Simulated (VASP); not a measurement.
# Ru (P6_3/mmc) in VASP: a series of runs

Ru is run at these levels: PBE; tasks: single point.

All numbers are computed with VASP 6.6.1; they aren't measurements. Logs are shortened: lines on timing, memory, paths and dates and some standing lists are left out, and cuts for length are marked.

**1. The cell of the first run**

Symmetry: P6_3/mmc, No. 194, hexagonal system. The conventional cell has a = 2.625 Å, b = 2.625 Å, c = 4.171 Å, α = 90.00°, β = 90.00°, γ = 120.00°. Within 3.4 Å of Ru (site symmetry -6m2) lie 12 Ru at 2.58 to 2.62 Å.

**2. Single point, PBE**

The input, INCAR:

```
SYSTEM = Ru
PREC = Accurate
ENCUT = 500
EDIFF = 1E-6
ISMEAR = 1
SIGMA = 0.1
LREAL = .FALSE.
LASPH = .TRUE.
NELM = 120
ALGO = Normal
ISIF = 2
LWAVE = .FALSE.
LCHARG = .TRUE.
GGA = PE
LELF = .TRUE.
LVHAR = .TRUE.
NBANDS = 21
GGA_COMPAT = .FALSE.
```

The input, KPOINTS:

```
Automatic mesh
0
G
  12 12 7
  0 0 0
```

The input, POSCAR:

```
Ru
1.0
    2.6248933372      0.0000000000      0.0000000000
   -1.3124466686      2.2732243122      0.0000000000
    0.0000000000      0.0000000000      4.1710786623
Ru
2
Direct
    0.3333333333      0.6666666667      0.2500000000
    0.6666666667      0.3333333333      0.7500000000
```

Potentials or basis: VASP PAW PBE potentials, release 64 (Ru_pv).

The run is started by

```console
cat potpaw_PBE.64/Ru_pv/POTCAR > POTCAR
mpirun -np 1 vasp_std > vasp.out
```

OUTCAR:

```text
SYSTEM = Ru
   PREC = Accurate
   ENCUT = 500
   EDIFF = 1E-6
   ISMEAR = 1
   LREAL = .FALSE.
   LASPH = .TRUE.
   NELM = 120
   ISIF = 2
   GGA = PE

 ion  position               nearest neighbor table
   1  0.333  0.667  0.250-   2 2.58   2 2.58   2 2.58   2 2.58   2 2.58   2 2.58
   2  0.667  0.333  0.750-   1 2.58   1 2.58   1 2.58   1 2.58   1 2.58   1 2.58

  LATTYP: Found a hexagonal cell.
 ALAT       =     2.6248933372
 C/A-ratio  =     1.5890469160

  Lattice vectors:

 A1 = (   2.6248933372,   0.0000000000,   0.0000000000)
 A2 = (  -1.3124466686,   2.2732243122,   0.0000000000)
 A3 = (   0.0000000000,   0.0000000000,   4.1710786623)

Analysis of symmetry for initial positions (statically):
=====================================================================
 Subroutine PRICEL returns:
 Original cell was already a primitive cell.

 Routine SETGRP: Setting up the symmetry group for a
 hexagonal supercell.

 Subroutine GETGRP returns: Found 24 space group operations
 (whereof 12 operations were pure point group operations)
 out of a pool of 24 trial point group operations.

The static configuration has the point symmetry D_3d.
 The point group associated with its full space group is D_6h.

Analysis of symmetry for dynamics (positions and initial velocities):
=====================================================================
 Subroutine PRICEL returns:
 Original cell was already a primitive cell.

 Routine SETGRP: Setting up the symmetry group for a
 hexagonal supercell.

 Subroutine GETGRP returns: Found 24 space group operations
 (whereof 12 operations were pure point group operations)
 out of a pool of 24 trial point group operations.

The dynamic configuration has the point symmetry D_3d.
 The point group associated with its full space group is D_6h.

 Subroutine INISYM returns: Found 24 space group operations
 (whereof 12 operations are pure point group operations),
 and found     1 'primitive' translations

----------------------------------------------------------------------------------------

                                     Primitive cell

  volume of cell :      24.8887

  direct lattice vectors                    reciprocal lattice vectors
     2.624893337  0.000000000  0.000000000     0.380967861  0.219951897  0.000000000
    -1.312446669  2.273224312  0.000000000     0.000000000  0.439903794  0.000000000
     0.000000000  0.000000000  4.171078662     0.000000000  0.000000000  0.239746138

  length of vectors
     2.624893337  2.624893337  4.171078662     0.439903794  0.439903794  0.239746138

  position of ions in fractional coordinates (direct lattice)
     0.333333333  0.666666667  0.250000000
     0.666666667  0.333333333  0.750000000

  ion indices of the primitive-cell ions
   primitive index   ion index
                 1           1
                 2           2

----------------------------------------------------------------------------------------

 KPOINTS: Automatic mesh

Automatic generation of k-mesh.
 Grid dimensions read from file:
 generate k-points for:   12   12    7

 Generating k-lattice:

  Cartesian coordinates                     Fractional coordinates (reciprocal lattice)
     0.031747322  0.018329325  0.000000000     0.083333333  0.000000000  0.000000000
     0.000000000  0.036658650  0.000000000     0.000000000  0.083333333  0.000000000
     0.000000000  0.000000000  0.034249448     0.000000000  0.000000000  0.142857143

  Length of vectors
     0.036658650  0.036658650  0.034249448

  Shift w.r.t. Gamma in fractional coordinates (k-lattice)
     0.000000000  0.000000000  0.000000000

 Subroutine IBZKPT returns following result:
 ===========================================

 Found     76 irreducible k-points:

 Following reciprocal coordinates:
            Coordinates               Weight
  0.000000  0.000000  0.000000      1.000000
  0.083333 -0.000000  0.000000      6.000000
  0.166667 -0.000000  0.000000      6.000000
  0.250000 -0.000000  0.000000      6.000000
  0.333333 -0.000000  0.000000      6.000000
  0.416667 -0.000000  0.000000      6.000000
[... 16 lines left out ...]
  0.250000 -0.000000  0.142857     12.000000
  0.333333 -0.000000  0.142857     12.000000
 [... further k-points ...]
   k-points           NKPTS =     76   k-points in BZ     NKDIM =     76   number of bands    NBANDS=     21
   number of dos      NEDOS =    301   number of ions     NIONS =      2
   total plane-waves  NPLWV =  12000
   dimension x,y,z NGX =    20 NGY =   20 NGZ =   30
   dimension x,y,z NGXF=    40 NGYF=   40 NGZF=   60
   ions per type =               2
   NGX,Y,Z   is equivalent  to a cutoff of  12.67, 12.67, 11.96 a.u.
   NGXF,Y,Z  is equivalent  to a cutoff of  25.33, 25.33, 23.91 a.u.
 SYSTEM =  Ru
   PREC   = accura    normal or accurate (medium, high low for compatibility)
   ISTART =      0    job   : 0-new  1-cont  2-samecut
   ICHARG =      2    charge: 1-file 2-atom 10-const
   ISPIN  =      1    spin polarized calculation?
   LNONCOLLINEAR =      F non collinear calculations
   LSORBIT =      F    spin-orbit coupling
   LASPH  =      T    aspherical Exc in radial PAW
   ENCUT  =  500.0 eV  36.75 Ry    6.06 a.u.   4.79  4.79  7.60*2*pi/ulx,y,z
   NELM   =    120;   NELMIN=  2; NELMDL= -5     # of ELM steps
   EDIFF  = 0.1E-05   stopping-criterion for ELM
   LREAL  =      F    real-space projection
   EDIFFG = 0.1E-04   stopping-criterion for IOM
   NSW    =      0    number of steps for IOM
   IBRION =     -1    ionic relax: 0-MD 1-quasi-New 2-CG
   NFREE  =      0    steps in history (QN), initial steepest desc. (CG)
   ISIF   =      2    stress and relaxation
   ISYM   =      2    0-nonsym 1-usesym 2-fastsym
   POTIM  = 0.5000    time-step for ionic-motion
   TEBEG  =    0.0;   TEEND  =   0.0 temperature during run
   PSTRESS=    0.0 pullay stress
   NELECT =      28.0000    total number of electrons
   NUPDOWN=      -1.0000    fix difference up-down
   EMIN   =  10.00;   EMAX   =-10.00  energy-range for DOS
   EFERMI =   0.00;   METHOD = LEGACY
   ISMEAR =     1;   SIGMA  =   0.10  broadening in eV -4-tet -1-fermi 0-gaus
   EFERMI_NEDOS =   21; number of points for ismear=-14 and -15
   IALGO  =     38    algorithm
   IMIX   =      4    mixing-type and parameters
     AMIX     =   0.40;   BMIX     =  1.00
     AMIX_MAG =   1.60;   BMIX_MAG =  1.00
  volume/ion in A,a.u.               =      12.44        83.98
  Fermi-wavevector in a.u.,A,eV,Ry     =   1.702655  3.217552 39.443766  2.899035
  Thomas-Fermi vector in A             =   2.782385
   LORBIT       =      0    0 simple, 1 ext, 2 COOP (PROOUT), +10 PAW based schemes
   GGA     = PE    functional components
   LHFCALC =     F    Hartree Fock is set to
   AEXX    =    0.0000 exact exchange contribution
   IVDW    =     0    specifies the selected vdW correction
   LEPSILON=     F    determine dielectric tensor
   LRPA    =     F    only Hartree local field effects (RPA)
 non-spin polarized calculation
 Methfessel and Paxton  Order N= 1 SIGMA  =   0.10
  energy-cutoff  :      500.00
  volume of cell :       24.89
 maximum number of plane-waves:       656
 NGX is ok and might be reduce to    20

 number of electron      27.9999990 magnetization

 Free energy of the ion-electron system (eV)
  ---------------------------------------------------
  ext. energy  EPLUGINS =         0.00000000
  ---------------------------------------------------
  free energy    TOTEN  =       -18.17715523 eV

  energy without entropy =      -18.17722940  energy(sigma->0) =      -18.17717995

 E-fermi :  14.5284     XC(G=0): -14.6691

 val. band max:       14.5142123400   @ k =   0.3333   0.1667   0.2857
 cond. band min:      14.5543297967   @ k =   0.2500   0.2500   0.0000
 fundamental gap:      0.0401174567
 Fermi energy:        14.5284425677

 k-point     1 :       0.0000    0.0000    0.0000
  band No.  band energies     occupation
      1     -29.5157      2.00000
      2     -28.2887      2.00000
      3     -28.2887      2.00000
      4     -28.0716      2.00000
      5     -28.0716      2.00000
      6     -28.0119      2.00000
[... 13 lines left out ...]
     20      24.8072      0.00000
     21      25.8796      0.00000

 k-point     2 :       0.0833   -0.0000    0.0000
  band No.  band energies     occupation
      1     -29.4845      2.00000
      2     -28.3573      2.00000
      3     -28.3115      2.00000
      4     -28.1428      2.00000
      5     -28.0808      2.00000
      6     -28.0259      2.00000
[... 13 lines left out ...]
     20      24.8073      0.00000
     21      25.8366      0.00000

 k-point     3 :       0.1667   -0.0000    0.0000
  band No.  band energies     occupation
      1     -29.3950      2.00000
      2     -28.5445      2.00000
      3     -28.3716      2.00000
      4     -28.3328      2.00000
      5     -28.1077      2.00000
      6     -28.0684      2.00000
[... 13 lines left out ...]
     20      24.8072      0.00000
     21      25.6752      0.00000

 k-point     4 :       0.2500   -0.0000    0.0000
  band No.  band energies     occupation
      1     -29.2596      2.00000
      2     -28.7994      2.00000
      3     -28.5820      2.00000
      4     -28.4499      2.00000
      5     -28.1473      2.00000
      6     -28.1393      2.00000
[... 13 lines left out ...]
     20      24.8072      0.00000
     21      25.4128      0.00000

 k-point     5 :       0.3333   -0.0000    0.0000
  band No.  band energies     occupation
      1     -29.0992      2.00000
      2     -29.0526      2.00000
      3     -28.8206      2.00000
      4     -28.5251      2.00000
      5     -28.2347      2.00000
      6     -28.1890      2.00000
[... 13 lines left out ...]
     20      24.8069      0.00000
     21      25.0749      0.00000

 k-point     6 :       0.4167   -0.0000    0.0000
  band No.  band energies     occupation
      1     -29.2365      2.00000
      2     -28.9897      2.00000
      3     -28.9486      2.00000
      4     -28.5787      2.00000
      5     -28.3375      2.00000
      6     -28.2203      2.00000
[... 13 lines left out ...]
     20      24.8069      0.00000
     21      26.1479      0.00000

 k-point     7 :       0.5000   -0.0000    0.0000
  band No.  band energies     occupation
      1     -29.3033      2.00000
      2     -29.0505      2.00000
      3     -28.8773      2.00000
      4     -28.5980      2.00000
      5     -28.3912      2.00000
      6     -28.2319      2.00000
[... 13 lines left out ...]
     20      24.8063      0.00000
     21      26.4264      0.00000
[... 291 lines left out ...]
      1     -29.4457      2.00000
      2     -28.2781      2.00000
      3     -28.2781      2.00000
      4     -28.0914      2.00000
      5     -28.0825      2.00000
      6     -28.0825      2.00000
[... 13 lines left out ...]
     20      24.8072      0.00000
     21      26.8583      0.00000

 k-point    21 :       0.0833   -0.0000    0.1429
  band No.  band energies     occupation
      1     -29.4186      2.00000
      2     -28.3446      2.00000
      3     -28.3002      2.00000
      4     -28.1860      2.00000
      5     -28.0924      2.00000
      6     -28.0700      2.00000
[... 13 lines left out ...]
     20      24.8072      0.00000
     21      26.8384      0.00000

 k-point    22 :       0.1667   -0.0000    0.1429
  band No.  band energies     occupation
      1     -29.3431      2.00000
      2     -28.5249      2.00000
      3     -28.3808      2.00000
      4     -28.3587      2.00000
      5     -28.1210      2.00000
      6     -28.0977      2.00000
[... 13 lines left out ...]
     20      24.8072      0.00000
     21      26.7727      0.00000

 k-point    23 :       0.2500   -0.0000    0.1429
  band No.  band energies     occupation
      1     -29.2423      2.00000
      2     -28.7595      2.00000
      3     -28.6261      2.00000
      4     -28.4352      2.00000
      5     -28.1626      2.00000
      6     -28.1542      2.00000
[... 13 lines left out ...]
     20      24.8072      0.00000
     21      26.7569      0.00000

 k-point    24 :       0.3333   -0.0000    0.1429
  band No.  band energies     occupation
      1     -29.2019      2.00000
      2     -28.9341      2.00000
      3     -28.8361      2.00000
      4     -28.5089      2.00000
      5     -28.2332      2.00000
      6     -28.2060      2.00000
[... 13 lines left out ...]
     20      24.8071      0.00000
     21      26.8723      0.00000

 [... further k-points ...]

------------------------ aborting loop because EDIFF is reached ----------------------------------------

  FORCE on cell =-STRESS in cart. coord.  units (eV):
  Direction    XX          YY          ZZ          XY          YZ          ZX
  --------------------------------------------------------------------------------------
  -------------------------------------------------------------------------------------
  Total        6.2221203      6.2221203      6.2240672     -0.0000000      0.0000000      0.0000000
  in kB      400.5406982    400.5406982    400.6660286     -0.0000000      0.0000000      0.0000000
  external PRESSURE =     400.5824750 kB  Pullay stress =       0.0000000 kB

 VOLUME and BASIS-vectors are now :
 -----------------------------------------------------------------------------
  energy-cutoff  :      500.00
  volume of cell :       24.89
      direct lattice vectors                 reciprocal lattice vectors
     2.624893337  0.000000000  0.000000000     0.380967861  0.219951897  0.000000000
    -1.312446669  2.273224312  0.000000000     0.000000000  0.439903794  0.000000000
     0.000000000  0.000000000  4.171078662     0.000000000  0.000000000  0.239746138

 POSITION                                       TOTAL-FORCE (eV/Angst)
 -----------------------------------------------------------------------------------
     -0.00000      1.51548      1.04277         0.000000     -0.000000      0.000000
      1.31245      0.75774      3.12831        -0.000000      0.000000      0.000000
 -----------------------------------------------------------------------------------
    total drift:                               -0.000000      0.000000     -0.000000

  FREE ENERGIE OF THE ION-ELECTRON SYSTEM (eV)
  ---------------------------------------------------
  free  energy   TOTEN  =       -18.1771552331 eV

  energy  without entropy=      -18.1772293976  energy(sigma->0) =      -18.17717995
```

It took 33 s on 1 thread of Intel Xeon (Emerald Rapids), shared host; peak memory 0.15 GiB.

Results:

* Free energy: -18.1772 eV
* Pressure: 40.1 GPa
* Band gap on the k mesh: zero (bands 14 and 15 overlap by 3.40 eV)

Caveat: the cell stands under pressure.

**3. Single point, PBE**

This run uses another cell than the first one, of 13.76 Å³/atom.

The input, INCAR:

```
SYSTEM = Ru
ALGO = Normal
EDIFF = 1E-6
ENCUT = 500
GGA = PE
GGA_COMPAT = .FALSE.
ISIF = 2
ISMEAR = 1
LASPH = .TRUE.
LCHARG = .FALSE.
LREAL = .FALSE.
LWAVE = .FALSE.
NBANDS = 21
NELM = 120
PREC = Accurate
SIGMA = 0.1
```

The input, KPOINTS:

```
k-points
0
G
  12 12 7
  0 0 0
```

The input, POSCAR:

```
Ru
1.0
    2.7178881654      0.0000000000      0.0000000000
   -1.3589440827      2.3537601959      0.0000000000
    0.0000000000      0.0000000000      4.3017253902
Ru
2
Direct
    0.3333333333      0.6666666667      0.2500000000
    0.6666666667      0.3333333333      0.7500000000
```

Potentials or basis: VASP PAW PBE potentials, release 64 (Ru_pv).

The run is started by

```console
cat potpaw_PBE.64/Ru_pv/POTCAR > POTCAR
mpirun -np 1 vasp_std > vasp.out
```

OUTCAR:

```text
SYSTEM = Ru
   EDIFF = 1E-6
   ENCUT = 500
   GGA = PE
   ISIF = 2
   ISMEAR = 1
   LASPH = .TRUE.
   LREAL = .FALSE.
   NELM = 120
   PREC = Accurate

 ion  position               nearest neighbor table
   1  0.333  0.667  0.250-   2 2.66   2 2.66   2 2.66   2 2.66   2 2.66   2 2.66
   2  0.667  0.333  0.750-   1 2.66   1 2.66   1 2.66   1 2.66   1 2.66   1 2.66

  LATTYP: Found a hexagonal cell.
 ALAT       =     2.7178881654
 C/A-ratio  =     1.5827455467

  Lattice vectors:
[... 766 lines left out ...]

------------------------ aborting loop because EDIFF is reached ----------------------------------------

  FORCE on cell =-STRESS in cart. coord.  units (eV):
  Direction    XX          YY          ZZ          XY          YZ          ZX
  --------------------------------------------------------------------------------------
  -------------------------------------------------------------------------------------
  Total       -0.0157865     -0.0157865     -0.0130689     -0.0000000      0.0000000      0.0000000
  in kB       -0.9190956     -0.9190956     -0.7608768     -0.0000000      0.0000000      0.0000000
  external PRESSURE =      -0.8663560 kB  Pullay stress =       0.0000000 kB

 VOLUME and BASIS-vectors are now :
 -----------------------------------------------------------------------------
  energy-cutoff  :      500.00
  volume of cell :       27.52
      direct lattice vectors                 reciprocal lattice vectors
     2.717888165  0.000000000  0.000000000     0.367932725  0.212426058  0.000000000
    -1.358944083  2.353760196  0.000000000     0.000000000  0.424852116  0.000000000
     0.000000000  0.000000000  4.301725390     0.000000000  0.000000000  0.232464862

 POSITION                                       TOTAL-FORCE (eV/Angst)
 -----------------------------------------------------------------------------------
     -0.00000      1.56917      1.07543        -0.000000     -0.000000      0.000000
      1.35894      0.78459      3.22629         0.000000      0.000000      0.000000
 -----------------------------------------------------------------------------------
    total drift:                                0.000000     -0.000000      0.000000

  FREE ENERGIE OF THE ION-ELECTRON SYSTEM (eV)
  ---------------------------------------------------
  free  energy   TOTEN  =       -18.4763149602 eV

  energy  without entropy=      -18.4763484553  energy(sigma->0) =      -18.47632613
```

It took 28 s on 1 thread of Intel Xeon (Emerald Rapids), shared host; peak memory 0.16 GiB.

What came out:

```
Free energy            : -18.4763 eV
Pressure               : -0.1 GPa
Band gap on the k mesh : zero (bands 14 and 15 overlap by 2.90 eV)
```

The gap in the log of VASP goes by the Fermi energy; the results here count the filled bands.